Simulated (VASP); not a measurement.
# C (C2/m) in VASP: further runs

The runs below take C through single point, with PBE+D3(BJ).

Program: VASP 6.6.1. These are calculated values, not measurements. Logs are shortened: lines on timing, memory, paths and dates and some standing lists are left out, and cuts for length are marked.

**1. The cell of the first run**

Symmetry: C2/m, No. 12, monoclinic system. Conventional cell: a = 4.269 Å, b = 2.465 Å, c = 3.650 Å, α = 90.00°, β = 112.95°, γ = 90.00°. C (site symmetry m) has 3 C at 1.33 to 1.47 Å within 1.8 Å.

**2. Single point, PBE+D3(BJ) (atoms displaced along several vibrational modes)**

Contents of INCAR:

```
PREC     = Accurate       # precision mode
ENCUT    = 520            # plane-wave cutoff, eV
EDIFF    = 1E-6           # SCF threshold, eV
ISMEAR   = 0              # smearing method
SIGMA    = 0.05           # smearing width, eV
LREAL    = F              # projectors in reciprocal space
LASPH    = T              # aspherical terms in the spheres
NELM     = 60             # most SCF steps
ALGO     = Normal         # electronic algorithm
ISIF     = 2              # what is computed and relaxed
LWAVE    = F              # write WAVECAR
LCHARG   = F              # write CHGCAR
GGA      = PE             # functional
IVDW     = 12             # dispersion correction
NBANDS   = 11             # bands
```

Contents of KPOINTS:

```
Automatic mesh
0
Gamma
  15 15 15
```

Contents of POSCAR:

```
C
1.0
    1.2324809262      0.7115731945      3.3609366220
   -1.2324809262      0.7115731945      3.3609366220
    0.0000000000     -1.4231463891      3.3609366220
C
2
Direct
    0.1537050566      0.1537050566      0.1853251347
    0.8462949434      0.8462949434      0.8146748653
```

Potentials or basis: VASP PAW PBE potentials, release 64 (C).

Launch:

```sh
cat potpaw_PBE.64/C/POTCAR > POTCAR
mpirun -np 1 vasp_std > vasp.out
```

OUTCAR:

```text
PREC = Accurate
   ENCUT = 520
   EDIFF = 1E-6
   ISMEAR = 0
   LREAL = F
   LASPH = T
   NELM = 60
   ISIF = 2
   GGA = PE
   IVDW = 12
 IVDW          = 12

 ion  position               nearest neighbor table
   1  0.154  0.154  0.185-   2 1.33   2 1.47   2 1.47
   2  0.846  0.846  0.815-   1 1.33   1 1.47   1 1.47

  LATTYP: Found a trigonal (rhomboedric) cell.
 ALAT       =     3.6498274783
 COS(alpha) =     0.7719417768

  Lattice vectors:

 A1 = (   1.2324809262,   0.7115731945,   3.3609366220)
 A2 = (  -1.2324809262,   0.7115731945,   3.3609366220)
 A3 = (   0.0000000000,  -1.4231463891,   3.3609366220)

Analysis of symmetry for initial positions (statically):
=====================================================================
 Subroutine PRICEL returns:
 Original cell was already a primitive cell.

 Routine SETGRP: Setting up the symmetry group for a
 trigonal (rhombohedral) supercell.

 Subroutine GETGRP returns: Found  4 space group operations
 (whereof  4 operations were pure point group operations)
 out of a pool of 12 trial point group operations.

The static configuration has the point symmetry C_2h.

Analysis of symmetry for dynamics (positions and initial velocities):
=====================================================================
 Subroutine PRICEL returns:
 Original cell was already a primitive cell.

 Routine SETGRP: Setting up the symmetry group for a
 trigonal (rhombohedral) supercell.

 Subroutine GETGRP returns: Found  4 space group operations
 (whereof  4 operations were pure point group operations)
 out of a pool of 12 trial point group operations.

The dynamic configuration has the point symmetry C_2h.

 Subroutine INISYM returns: Found  4 space group operations
 (whereof  4 operations are pure point group operations),
 and found     1 'primitive' translations

----------------------------------------------------------------------------------------

                                     Primitive cell

  volume of cell :      17.6853

  direct lattice vectors                    reciprocal lattice vectors
     1.232480926  0.711573195  3.360936622     0.405685791  0.234222801  0.099178702
    -1.232480926  0.711573195  3.360936622    -0.405685791  0.234222801  0.099178702
     0.000000000 -1.423146389  3.360936622     0.000000000 -0.468445602  0.099178702

  length of vectors
     3.649827478  3.649827478  3.649827478     0.478829507  0.478829507  0.478829507

  position of ions in fractional coordinates (direct lattice)
     0.153705057  0.153705057  0.185325135
     0.846294943  0.846294943  0.814674865

  ion indices of the primitive-cell ions
   primitive index   ion index
                 1           1
                 2           2

----------------------------------------------------------------------------------------

 KPOINTS: Automatic mesh

Automatic generation of k-mesh.
 Grid dimensions read from file:
 generate k-points for:   15   15   15

 Generating k-lattice:

  Cartesian coordinates                     Fractional coordinates (reciprocal lattice)
     0.027045719  0.015614853  0.006611913     0.066666667  0.000000000  0.000000000
    -0.027045719  0.015614853  0.006611913     0.000000000  0.066666667  0.000000000
     0.000000000 -0.031229707  0.006611913    -0.000000000 -0.000000000  0.066666667

  Length of vectors
     0.031921967  0.031921967  0.031921967

  Shift w.r.t. Gamma in fractional coordinates (k-lattice)
     0.000000000  0.000000000  0.000000000

 Subroutine IBZKPT returns following result:
 ===========================================

 Found    904 irreducible k-points:

 Following reciprocal coordinates:
            Coordinates               Weight
  0.000000  0.000000  0.000000      1.000000
  0.066667  0.000000  0.000000      4.000000
  0.000000  0.000000  0.066667      2.000000
  0.133333  0.000000  0.000000      4.000000
  0.000000  0.000000  0.133333      2.000000
  0.200000  0.000000  0.000000      4.000000
[... 16 lines left out ...]
  0.066667  0.000000  0.200000      4.000000
  0.266667  0.066667 -0.000000      4.000000
 [... further k-points ...]
   k-points           NKPTS =    904   k-points in BZ     NKDIM =    904   number of bands    NBANDS=     11
   number of dos      NEDOS =    301   number of ions     NIONS =      2
   total plane-waves  NPLWV =  21952
   dimension x,y,z NGX =    28 NGY =   28 NGZ =   28
   dimension x,y,z NGXF=    56 NGYF=   56 NGZF=   56
   ions per type =               2
   NGX,Y,Z   is equivalent  to a cutoff of  12.75, 12.75, 12.75 a.u.
   NGXF,Y,Z  is equivalent  to a cutoff of  25.51, 25.51, 25.51 a.u.
 SYSTEM =  unknown system
   PREC   = accura    normal or accurate (medium, high low for compatibility)
   ISTART =      0    job   : 0-new  1-cont  2-samecut
   ICHARG =      2    charge: 1-file 2-atom 10-const
   ISPIN  =      1    spin polarized calculation?
   LNONCOLLINEAR =      F non collinear calculations
   LSORBIT =      F    spin-orbit coupling
   LASPH  =      T    aspherical Exc in radial PAW
   ENCUT  =  520.0 eV  38.22 Ry    6.18 a.u.   6.79  6.79  6.79*2*pi/ulx,y,z
   NELM   =     60;   NELMIN=  2; NELMDL= -5     # of ELM steps
   EDIFF  = 0.1E-05   stopping-criterion for ELM
   LREAL  =      F    real-space projection
   EDIFFG = 0.1E-04   stopping-criterion for IOM
   NSW    =      0    number of steps for IOM
   IBRION =     -1    ionic relax: 0-MD 1-quasi-New 2-CG
   NFREE  =      0    steps in history (QN), initial steepest desc. (CG)
   ISIF   =      2    stress and relaxation
   ISYM   =      2    0-nonsym 1-usesym 2-fastsym
   POTIM  = 0.5000    time-step for ionic-motion
   TEBEG  =    0.0;   TEEND  =   0.0 temperature during run
   PSTRESS=    0.0 pullay stress
   NELECT =       8.0000    total number of electrons
   NUPDOWN=      -1.0000    fix difference up-down
   EMIN   =  10.00;   EMAX   =-10.00  energy-range for DOS
   EFERMI =   0.00;   METHOD = LEGACY
   ISMEAR =     0;   SIGMA  =   0.05  broadening in eV -4-tet -1-fermi 0-gaus
   EFERMI_NEDOS =   21; number of points for ismear=-14 and -15
   IALGO  =     38    algorithm
   IMIX   =      4    mixing-type and parameters
     AMIX     =   0.40;   BMIX     =  1.00
     AMIX_MAG =   1.60;   BMIX_MAG =  1.00
  volume/ion in A,a.u.               =       8.84        59.67
  Fermi-wavevector in a.u.,A,eV,Ry     =   1.256708  2.374834 21.487884  1.579315
  Thomas-Fermi vector in A             =   2.390403
   LORBIT       =      0    0 simple, 1 ext, 2 COOP (PROOUT), +10 PAW based schemes
   GGA     = PE    functional components
   LHFCALC =     F    Hartree Fock is set to
   AEXX    =    0.0000 exact exchange contribution
   IVDW    =    12    specifies the selected vdW correction
   LEPSILON=     F    determine dielectric tensor
   LRPA    =     F    only Hartree local field effects (RPA)
 non-spin polarized calculation
 Gauss-broadening in eV      SIGMA  =   0.05
  energy-cutoff  :      520.00
  volume of cell :       17.69
 maximum number of plane-waves:       490
   NGX = 13   NGY = 13   NGZ = 13

 number of electron       8.0000000 magnetization

 Free energy of the ion-electron system (eV)
  ---------------------------------------------------
  ext. energy  EPLUGINS =         0.00000000
  ---------------------------------------------------
  free energy    TOTEN  =       -18.17164319 eV

  energy without entropy =      -18.17164319  energy(sigma->0) =      -18.17164319

 E-fermi :   4.6601     XC(G=0): -10.3055

 val. band max:        4.4509661626   @ k =   0.3333   0.0667  -0.2667
 cond. band min:       4.8592522245   @ k =   0.4000   0.1333  -0.2000
 fundamental gap:      0.4082860619
 Fermi energy:         4.6601049021

 k-point     1 :       0.0000    0.0000    0.0000
  band No.  band energies     occupation
      1     -14.9981      2.00000
      2      -1.9166      2.00000
      3       0.4065      2.00000
      4       3.0640      2.00000
      5       8.8813      0.00000
      6      11.2874      0.00000
      7      14.6191      0.00000
      8      16.1235      0.00000
      9      17.4855      0.00000
     10      27.3194      0.00000
     11      29.9826      0.00000

 k-point     2 :       0.0667    0.0000    0.0000
  band No.  band energies     occupation
      1     -14.8906      2.00000
      2      -1.8110      2.00000
      3       0.1771      2.00000
      4       2.6179      2.00000
      5       9.0242      0.00000
      6      11.4658      0.00000
      7      15.0471      0.00000
      8      15.7788      0.00000
      9      17.6122      0.00000
     10      27.6614      0.00000
     11      29.0751      0.00000

 k-point     3 :       0.0000    0.0000    0.0667
  band No.  band energies     occupation
      1     -14.8923      2.00000
      2      -1.8046      2.00000
      3       0.0679      2.00000
      4       2.7345      2.00000
      5       9.0329      0.00000
      6      11.8456      0.00000
      7      14.4884      0.00000
      8      15.7102      0.00000
      9      17.7338      0.00000
     10      27.7090      0.00000
     11      29.7872      0.00000

 k-point     4 :       0.1333    0.0000    0.0000
  band No.  band energies     occupation
      1     -14.5691      2.00000
      2      -1.4973      2.00000
      3      -0.4854      2.00000
      4       1.5391      2.00000
      5       9.4537      0.00000
      6      11.8193      0.00000
      7      14.8036      0.00000
      8      16.2176      0.00000
      9      18.0685      0.00000
     10      27.1205      0.00000
     11      28.5412      0.00000
[... 239 lines left out ...]
 k-point    22 :      -0.2000    0.0000   -0.0667
  band No.  band energies     occupation
      1     -14.2346      2.00000
      2      -1.2976      2.00000
      3      -0.9258      2.00000
      4       0.5093      2.00000
      5      10.0450      0.00000
      6      11.8636      0.00000
      7      14.0870      0.00000
      8      17.3942      0.00000
      9      18.6344      0.00000
     10      25.1193      0.00000
     11      28.8249      0.00000

 k-point    23 :       0.0667    0.0000    0.2000
  band No.  band energies     occupation
      1     -14.2480      2.00000
      2      -1.5842      2.00000
      3      -1.2309      2.00000
      4       1.2058      2.00000
      5      10.1333      0.00000
      6      13.5886      0.00000
      7      14.0034      0.00000
      8      14.5177      0.00000
      9      19.0504      0.00000
     10      25.9522      0.00000
     11      29.3743      0.00000

 k-point    24 :       0.2667    0.0667   -0.0000
  band No.  band energies     occupation
      1     -13.6066      2.00000
      2      -2.5277      2.00000
      3      -0.6457      2.00000
      4      -0.2691      2.00000
      5      10.8011      0.00000
      6      12.5689      0.00000
      7      12.8299      0.00000
      8      17.5409      0.00000
      9      20.2435      0.00000
     10      23.9111      0.00000
     11      27.9122      0.00000

 [... further k-points ...]

------------------------ aborting loop because EDIFF is reached ----------------------------------------

 Edisp (eV)   -0.31220

 E8    (eV) :    -0.0884

  FORCE on cell =-STRESS in cart. coord.  units (eV):
  Direction    XX          YY          ZZ          XY          YZ          ZX
  --------------------------------------------------------------------------------------
  -------------------------------------------------------------------------------------
  Total      -0.43217     1.90212    -0.03708     0.00000    -0.26206     0.00000
  in kB     -39.15229   172.32088    -3.35925     0.00000   -23.74095     0.00000
  external pressure =       43.27 kB  Pullay stress =        0.00 kB

 VOLUME and BASIS-vectors are now :
 -----------------------------------------------------------------------------
  energy-cutoff  :      520.00
  volume of cell :       17.69
      direct lattice vectors                 reciprocal lattice vectors
     1.232480926  0.711573195  3.360936622     0.405685791  0.234222801  0.099178702
    -1.232480926  0.711573195  3.360936622    -0.405685791  0.234222801  0.099178702
     0.000000000 -1.423146389  3.360936622     0.000000000 -0.468445602  0.099178702

 POSITION                                       TOTAL-FORCE (eV/Angst)
 -----------------------------------------------------------------------------------
      0.00000     -0.04500      1.65605         0.000000      5.344800      0.747089
      0.00000      0.04500      8.42676         0.000000     -5.344800     -0.747089
 -----------------------------------------------------------------------------------
    total drift:                                0.000000     -0.000000      0.000000

  FREE ENERGIE OF THE ION-ELECTRON SYSTEM (eV)
  ---------------------------------------------------
  free  energy   TOTEN  =       -18.4838471147 eV

  energy  without entropy=      -18.4838471147  energy(sigma->0) =      -18.48384711
```

It took 2.5 min on 1 thread of Intel Xeon Platinum 8488C (Sapphire Rapids), shared host; peak memory 0.27 GiB.

Results:

```yaml
Free_energy: -18.4838 eV
Pressure: 4.3 GPa
Largest_force: 5.397 eV/Å
Dispersion_energy_per_atom: -0.156 eV
```

Forces in eV/Å, atoms in the order of the input:
```
C    0.000  5.345  0.747
C    0.000 -5.345 -0.747
```

Caveat: the cell differs from its parent crystal (atoms displaced along several vibrational modes); the stress differs along the axes, from -4 to 17 GPa; forces of over 1 eV/Å act on the atoms, so gaps and moduli don't describe the material at rest.

**3. Single point, PBE+D3(BJ) (atoms displaced along several vibrational modes)**

Contents of INCAR:

```
SYSTEM = C
  PREC = Accurate
  ENCUT = 520
  EDIFF = 1E-7
  ISMEAR = 0
  SIGMA = 0.05
  LREAL = .False.
  LASPH = .True.
  NELM = 80
  ALGO = Normal
  ISIF = 2
  LWAVE = .False.
  LCHARG = .False.
  GGA = PE
  IVDW = 12
  NBANDS = 11
```

Contents of KPOINTS:

```
regular mesh
0
Gamma
  15 15 15
  0 0 0
```

Contents of POSCAR:

```
C
1.0
    1.2324809262      0.7115731945      3.3609366220
   -1.2324809262      0.7115731945      3.3609366220
    0.0000000000     -1.4231463891      3.3609366220
C
2
Direct
    0.1842070854      0.1842070854      0.1525870073
    0.8157929146      0.8157929146      0.8474129927
```

Potentials or basis: VASP PAW PBE potentials, release 64 (C).

Launch:

```sh
cat potpaw_PBE.64/C/POTCAR > POTCAR
mpirun -np 1 vasp_std > vasp.out
```

It took 2.9 min on 1 thread of Intel Xeon Platinum 8488C (Sapphire Rapids), shared host; peak memory 0.27 GiB.

It converged, with:

- Free energy: -18.3742 eV
- Pressure: 2.5 GPa
- Largest force: 4.704 eV/Å
- Dispersion energy per atom: -0.156 eV

Forces in eV/Å, atoms in the order of the input:
```
C    0.000 -4.131 -2.250
C    0.000  4.131  2.250
```

Stress tensor (GPa, compression positive):
```
12.74  0.00  0.00
 0.00 -2.58 -5.30
 0.00 -5.30 -2.72
```

Caveat: the cell differs from its parent crystal (atoms displaced along several vibrational modes); the stress differs along the axes, from -3 to 13 GPa; forces of over 1 eV/Å act on the atoms, so gaps and moduli don't describe the material at rest.

(Continued in part 2 of 2.)
